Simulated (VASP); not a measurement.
Input of a VASP 6.6.1 run:

File INCAR:

```
ALGO = Normal
EDIFF = 1E-6
ENCUT = 600
GGA = PE
GGA_COMPAT = False
ISIF = 2
ISMEAR = 0
ISPIN = 2
KPAR = 4
LASPH = True
LCHARG = True
LMAXMIX = 4
LORBIT = 11
LREAL = False
LVHAR = True
LWAVE = False
MAGMOM = 0 3.14 0 0
NBANDS = 29
NELM = 200
PREC = Accurate
SIGMA = 0.1
```

File KPOINTS:

```
k-points
0
Gamma
  16 16 12
```

File POSCAR:

```
TaMnN2
1.0
    3.0779629712      0.0000000000      0.0000000000
    0.0000000000      3.0779629712      0.0000000000
    0.0000000000      0.0000000000      4.2619402767
Ta Mn N
1 1 2
Direct
    0.5000000000      0.5000000000      0.5000000000
    0.0000000000      0.0000000000      0.0000000000
    0.0000000000      0.0000000000      0.5000000000
    0.5000000000      0.5000000000      0.0000000000
```

Potentials or basis: VASP PAW PBE potentials, release 64 (Ta_pv, Mn_pv, N).

Launch:

```console
$ cat potpaw_PBE.64/Ta_pv/POTCAR potpaw_PBE.64/Mn_pv/POTCAR potpaw_PBE.64/N/POTCAR > POTCAR
$ mpirun -np 4 vasp_std > vasp.out
```

(1) Estimate the net moment.

(2) Predict the pressure.

## Answers

(1) 3.13 μB per cell.

(2) 0.5 GPa.

Caveat: a cell with one magnetic atom can't hold antiferromagnetic order, which such compounds often take.

The PBE single point behind this (4 atoms in its input) took 2.9 min of wall time on 4 MPI ranks of Intel Xeon Platinum 8375C (Ice Lake). The host was shared with other jobs, which can slow a run.
